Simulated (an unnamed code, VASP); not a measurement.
# One calculation of In, two programs

Contents of INCAR:

```
SYSTEM = In
PREC = Accurate
ENCUT = 600
EDIFF = 1E-6
ISMEAR = -1
SIGMA = 0.05
LREAL = .False.
LASPH = .True.
NELM = 60
ALGO = Normal
ISIF = 3
LWAVE = .False.
LCHARG = .False.
GGA = PE
IBRION = 2
NSW = 100
EDIFFG = -0.005
```

KPOINTS

```
Automatic mesh
0
Gamma
  15 15 15
  0 0 0
```

POSCAR

```
In
1.0
   -1.7468291235      1.7468291235      1.7468291235
    1.7468291235     -1.7468291235      1.7468291235
    1.7468291235      1.7468291235     -1.7468291235
In
1
Direct
    0.0000000000      0.0000000000      0.0000000000
```

Input for the unnamed code:

```yaml
crystal:
  lattice:
    - [-1.7468291235, 1.7468291235, 1.7468291235]
    - [1.7468291235, -1.7468291235, 1.7468291235]
    - [1.7468291235, 1.7468291235, -1.7468291235]
  atoms:
    - { symbol: In, position: [0.0, 0.0, 0.0] }
kpoints:
  mp_grid: { grid: [15, 15, 15] }
scf:
  occupations: { method: fermi_dirac, width: 0.05 }
hamiltonian:
  xc: pbe
  pseudopotentials: { kind: paw }
output:
  forces: true
  stress: true
relax:
  f_tol: 0.005
  max_steps: 80
  cell: {}
```

Alike in both runs: task relaxation of cell and atoms; functional PBE; k mesh 15 × 15 × 15; occupations fermi-dirac, width 0.05 eV; no spin polarisation.

```csv
,VASP,unnamed code
version,VASP 6.6.1,unnamed code
potentials or method,"VASP PAW PBE potentials, release 64 (In_d)","PAW with the unnamed code's default frozen-core files, scalar-relativistic"
plane-wave cutoff (eV),600,420
valence electrons in the cell,13,13
```

```tsv
	VASP	unnamed code	unnamed code less VASP
relaxed volume (Å³/atom)	27.73	27.75	+0.014
relaxed cell length with the largest relative difference (Å)	3.303	3.303	+0.0005
```

Noted on VASP's run: the volume moved by over 15 %.

Time and hardware:

|  | unnamed code | VASP |
| --- | --- | --- |
| wall time | 9.7 s | not given |
| run on | 1 thread | 1 core |
| processor | Arm Neoverse V2 | Intel Xeon Platinum 8559C (Emerald Rapids) |
| launch command | `dft run input.yaml --threads 1 --pin off --max-ram 2048MiB --backend cpu --events-out ev --progress --plain --runs-dir out` | `mpirun -np 1 vasp_std > vasp.out` |

Each run was timed once on a shared host, so it is rough. The unnamed code's time covers its whole relaxation, of 8 steps. The unnamed code was a development build.
